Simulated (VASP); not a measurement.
# In2GaAs3 (I-4m2) in VASP: single point with PBEsol

Aim: the single point of In2GaAs3 with PBEsol.

All numbers are computed with VASP 6.6.1; they aren't measurements. Logs are shortened: lines on timing, memory, paths and dates and some standing lists are left out, and cuts for length are marked.

## Step 1: The cell of the first run

It takes space group I-4m2 (No. 119, tetragonal). Conventional cell: a = 4.195 Å, b = 4.195 Å, c = 17.917 Å, α = 90.00°, β = 90.00°, γ = 90.00°. Within 3.5 Å of In (site symmetry 2mm) lie 4 As at 2.62 Å. Within 3.3 Å of Ga (site symmetry -4m2) lie 4 As at 2.49 Å. Within 3.5 Å of As (site symmetry -4m2) lie 4 In at 2.62 Å. As (site symmetry 2mm) has 2 Ga at 2.49 Å and 2 In at 2.62 Å within 3.3 Å.

## Step 2: Single point, PBEsol

INCAR reads:

```
SYSTEM = In2GaAs3
PREC = Accurate ; ENCUT = 500
EDIFF = 1E-6 ; ISMEAR = 0
SIGMA = 0.1 ; LREAL = .False.
LASPH = .True. ; NELM = 120
ALGO = Normal ; ISIF = 2
LWAVE = .False. ; LCHARG = .False.
GGA = PS ; NBANDS = 66
GGA_COMPAT = .False.
```

KPOINTS reads:

```
regular mesh
0
Gamma
  6 6 6
  0 0 0
```

POSCAR reads:

```
In2GaAs3
1.0
   -4.1951850591     -4.1951850591      0.0000000000
   -4.1951850591      4.1951850591      0.0000000000
    2.0975925296      2.0975925296     -8.9585671673
In Ga As
4 2 6
Direct
    0.1628070045      0.5000000000      0.3256140090
    0.6628070045      0.0000000000      0.3256140090
    0.8371929955      0.5000000000      0.6743859910
    0.3371929955      0.0000000000      0.6743859910
    0.5000000000      0.5000000000      0.0000000000
    1.0000000000      0.0000000000      0.0000000000
    1.0000000000      0.2500000000      0.5000000000
    0.5000000000      0.7500000000      0.5000000000
    0.1750183097      0.7500000000      0.8500366193
    0.6750183097      0.2500000000      0.8500366193
    0.8249816904      0.7500000000      0.1499633807
    0.3249816904      0.2500000000      0.1499633807
```

Potentials or basis: VASP PAW PBE potentials, release 64 (In_d, Ga_d, As).

Run with:

```
cat potpaw_PBE.64/In_d/POTCAR potpaw_PBE.64/Ga_d/POTCAR potpaw_PBE.64/As/POTCAR > POTCAR
mpirun -np 1 vasp_std > vasp.out
```

OUTCAR:

```text
SYSTEM = In2GaAs3
   PREC = Accurate
   ENCUT = 500
   EDIFF = 1E-6
   ISMEAR = 0
   LREAL = .False.
   LASPH = .True.
   NELM = 120
   ISIF = 2
   GGA = PS

 ion  position               nearest neighbor table
   1  0.163  0.500  0.326-   8 2.62   7 2.62  11 2.62  12 2.62
   2  0.663  0.000  0.326-   7 2.62   8 2.62  12 2.62  11 2.62
   3  0.837  0.500  0.674-   8 2.62   7 2.62  10 2.62   9 2.62
   4  0.337  0.000  0.674-   7 2.62   8 2.62   9 2.62  10 2.62
   5  0.500  0.500  0.000-   9 2.49  12 2.49  11 2.49  10 2.49
   6  0.000  0.000  0.000-  10 2.49  11 2.49  12 2.49   9 2.49
   7  0.000  0.250  0.500-   2 2.62   4 2.62   3 2.62   1 2.62
   8  0.500  0.750  0.500-   1 2.62   3 2.62   2 2.62   4 2.62
   9  0.175  0.750  0.850-   5 2.49   6 2.49   4 2.62   3 2.62
  10  0.675  0.250  0.850-   6 2.49   5 2.49   3 2.62   4 2.62
  11  0.825  0.750  0.150-   6 2.49   5 2.49   1 2.62   2 2.62
  12  0.325  0.250  0.150-   5 2.49   6 2.49   2 2.62   1 2.62

  LATTYP: Found a base centered orthorhombic cell.
 ALAT       =     5.9328876072
 B/A-ratio  =     3.0199686090
 C/A-ratio  =     1.0000000000

  Lattice vectors:

 A1 = (   2.0975925295,   2.0975925295,   8.9585671673)
 A2 = (   2.0975925296,   2.0975925296,  -8.9585671673)
 A3 = (  -4.1951850591,   4.1951850591,   0.0000000000)

Analysis of symmetry for initial positions (statically):
=====================================================================
 Subroutine PRICEL returns following result:

  LATTYP: Found a body centered tetragonal cell.
 ALAT       =     4.1951850591
 C/A-ratio  =     4.2708805648

  Lattice vectors:

 A1 = (   2.0975925295,  -2.0975925296,   8.9585671673)
 A2 = (  -2.0975925296,   2.0975925295,   8.9585671673)
 A3 = (  -2.0975925295,  -2.0975925295,  -8.9585671673)

   2 primitive cells build up your supercell.

 Routine SETGRP: Setting up the symmetry group for a
 base centered orthorhombic supercell.

 Subroutine GETGRP returns: Found  4 space group operations
 (whereof  4 operations were pure point group operations)
 out of a pool of  8 trial point group operations.

The static configuration has the point symmetry D_2 .

Analysis of symmetry for dynamics (positions and initial velocities):
=====================================================================
 Subroutine PRICEL returns following result:

  LATTYP: Found a body centered tetragonal cell.
 ALAT       =     4.1951850591
 C/A-ratio  =     4.2708805648

[... 129 lines left out ...]
   ISIF   =      2    stress and relaxation
   ISYM   =      2    0-nonsym 1-usesym 2-fastsym
   POTIM  = 0.5000    time-step for ionic-motion
   TEBEG  =    0.0;   TEEND  =   0.0 temperature during run
   PSTRESS=    0.0 pullay stress
   NELECT =     108.0000    total number of electrons
   NUPDOWN=      -1.0000    fix difference up-down
   EMIN   =  10.00;   EMAX   =-10.00  energy-range for DOS
   EFERMI =   0.00;   METHOD = LEGACY
   ISMEAR =     0;   SIGMA  =   0.10  broadening in eV -4-tet -1-fermi 0-gaus
   EFERMI_NEDOS =   21; number of points for ismear=-14 and -15
   IALGO  =     38    algorithm
   IMIX   =      4    mixing-type and parameters
     AMIX     =   0.40;   BMIX     =  1.00
     AMIX_MAG =   1.60;   BMIX_MAG =  1.00
  volume/ion in A,a.u.               =      26.28       177.33
  Fermi-wavevector in a.u.,A,eV,Ry     =   1.145405  2.164502 17.850205  1.311953
  Thomas-Fermi vector in A             =   2.282094
   LORBIT       =      0    0 simple, 1 ext, 2 COOP (PROOUT), +10 PAW based schemes
   GGA     = PS    functional components
   LHFCALC =     F    Hartree Fock is set to
   AEXX    =    0.0000 exact exchange contribution
   IVDW    =     0    specifies the selected vdW correction
   LEPSILON=     F    determine dielectric tensor
   LRPA    =     F    only Hartree local field effects (RPA)
 non-spin polarized calculation
 Gauss-broadening in eV      SIGMA  =   0.10
  energy-cutoff  :      500.00
  volume of cell :      315.33
 maximum number of plane-waves:      8044
 NGX is ok and might be reduce to    48

 number of electron     107.9999998 magnetization

 Free energy of the ion-electron system (eV)
  ---------------------------------------------------
  ext. energy  EPLUGINS =         0.00000000
  ---------------------------------------------------
  free energy    TOTEN  =       -51.93304908 eV

  energy without entropy =      -51.93214519  energy(sigma->0) =      -51.93259713

 E-fermi :   4.1531     XC(G=0):  -9.3802

 val. band max:        4.1311336593   @ k =   0.0000   0.0000   0.0000
 cond. band min:       4.7514401487   @ k =   0.0000   0.0000   0.1667
 fundamental gap:      0.6203064894
 Fermi energy:         4.1531071029

 k-point     1 :       0.0000    0.0000    0.0000
  band No.  band energies     occupation
      1     -10.7445      2.00000
      2     -10.7361      2.00000
      3     -10.7356      2.00000
      4     -10.6825      2.00000
      5     -10.6825      2.00000
      6     -10.6559      2.00000
[... 1645 lines left out ...]
     65       8.5128      0.00000
     66       8.6618      0.00000

 [... further k-points ...]
[... 5 lines left out ...]
  --------------------------------------------------------------------------------------
  -------------------------------------------------------------------------------------
  Total        0.2324906      0.2324906      0.2395047     -0.0010095     -0.0000000     -0.0000000
  in kB        1.1812594      1.1812594      1.2168970     -0.0051291     -0.0000000     -0.0000000
  external PRESSURE =       1.1931386 kB  Pullay stress =       0.0000000 kB

 VOLUME and BASIS-vectors are now :
 -----------------------------------------------------------------------------
  energy-cutoff  :      500.00
  volume of cell :      315.33
      direct lattice vectors                 reciprocal lattice vectors
    -4.195185059 -4.195185059  0.000000000    -0.119184254 -0.119184254 -0.055812497
    -4.195185059  4.195185059  0.000000000    -0.119184254  0.119184254  0.000000000
     2.097592530  2.097592530 -8.958567167     0.000000000  0.000000000 -0.111624993

 POSITION                                       TOTAL-FORCE (eV/Angst)
 -----------------------------------------------------------------------------------
     -2.09759      2.09759     -2.91703        -0.000000     -0.000000      0.000208
     -2.09759     -2.09759     -2.91703        -0.000000     -0.000000      0.000208
     -4.19519      0.00000     -6.04153         0.000000      0.000000     -0.000208
      0.00000      0.00000     -6.04153         0.000000      0.000000     -0.000208
     -4.19519      0.00000      0.00000        -0.000000     -0.000000     -0.000000
      0.00000      0.00000      0.00000        -0.000000     -0.000000     -0.000000
      0.00000      2.09759     -4.47928         0.000000      0.000000      0.000000
     -4.19519      2.09759     -4.47928         0.000000      0.000000      0.000000
     -2.09759      4.19519     -7.61511        -0.000000     -0.000000      0.000689
     -2.09759     -0.00000     -7.61511        -0.000000     -0.000000      0.000689
     -6.29278     -0.00000     -1.34346         0.000000      0.000000     -0.000689
     -2.09759     -0.00000     -1.34346         0.000000      0.000000     -0.000689
 -----------------------------------------------------------------------------------
    total drift:                                0.000005     -0.000005     -0.000000

  FREE ENERGIE OF THE ION-ELECTRON SYSTEM (eV)
  ---------------------------------------------------
  free  energy   TOTEN  =       -51.9330490766 eV

  energy  without entropy=      -51.9321451874  energy(sigma->0) =      -51.93259713
```

OSZICAR:

```text
N       E                     dE             d eps       ncg     rms          rms(c)
DAV:   1     0.108981475192E+04    0.10898E+04   -0.46272E+04  7296   0.193E+03
DAV:   2     0.143281241330E+03   -0.94653E+03   -0.91756E+03  7008   0.540E+02
DAV:   3    -0.392061532600E+02   -0.18249E+03   -0.17530E+03  7934   0.219E+02
DAV:   4    -0.529419094505E+02   -0.13736E+02   -0.13585E+02  8406   0.578E+01
DAV:   5    -0.534832029394E+02   -0.54129E+00   -0.53998E+00  9592   0.123E+01    0.111E+01
DAV:   6    -0.521014347009E+02    0.13818E+01   -0.26908E+00  9440   0.154E+01    0.535E+00
DAV:   7    -0.519448590100E+02    0.15658E+00   -0.13328E+00 10372   0.494E+00    0.156E+00
DAV:   8    -0.519359102431E+02    0.89488E-02   -0.23258E-01  9322   0.397E+00    0.760E-01
DAV:   9    -0.519322755294E+02    0.36347E-02   -0.22430E-02  9532   0.154E+00    0.471E-01
DAV:  10    -0.519329162739E+02   -0.64074E-03   -0.46290E-03 10010   0.326E-01    0.129E-01
DAV:  11    -0.519330455764E+02   -0.12930E-03   -0.39905E-04  9854   0.115E-01    0.148E-02
DAV:  12    -0.519330459315E+02   -0.35510E-06   -0.61012E-05 10706   0.493E-02    0.315E-02
DAV:  13    -0.519330484926E+02   -0.25611E-05   -0.11040E-05  7894   0.212E-02    0.709E-03
DAV:  14    -0.519330490766E+02   -0.58397E-06   -0.79248E-07  4988   0.762E-03
   1 F= -.51933049E+02 E0= -.51932597E+02  d E =-.903889E-03
```

stdout:

```text
POSCAR found type information on POSCAR InGaAs
 POSCAR found :  3 types and      12 ions
 scaLAPACK will be used
 -----------------------------------------------------------------------------
|                                                                             |
|                                                                             |
|     You enforced a specific xc type in the INCAR file but a different       |
|     I HOPE YOU KNOW WHAT YOU ARE DOING!                                     |
|                                                                             |
 -----------------------------------------------------------------------------

 LDA part: xc-table for (Slater+PW92), standard interpolation
 POSCAR, INCAR and KPOINTS ok, starting setup
 FFT: planning ... GRIDC
 FFT: planning ... GRID_SOFT
 FFT: planning ... GRID
 WAVECAR not read
 entering main loop
```

It took 19 min on 1 thread of Oxide Virtual Turin-like, shared host; peak memory 0.93 GiB.

What came out:

```
Free energy            : -51.9330 eV
Pressure               : 0.1 GPa
Band gap on the k mesh : zero (filled and empty bands touch)
```

Caveat: semilocal functionals underestimate gaps, and a narrow one can read as zero; the PAW data sets were made with another functional, which shifts forces and pressure a little; spin-orbit coupling is left out, which moves the levels of the heavy elements.

The gap in the log of VASP goes by the Fermi energy; the results here count the filled bands.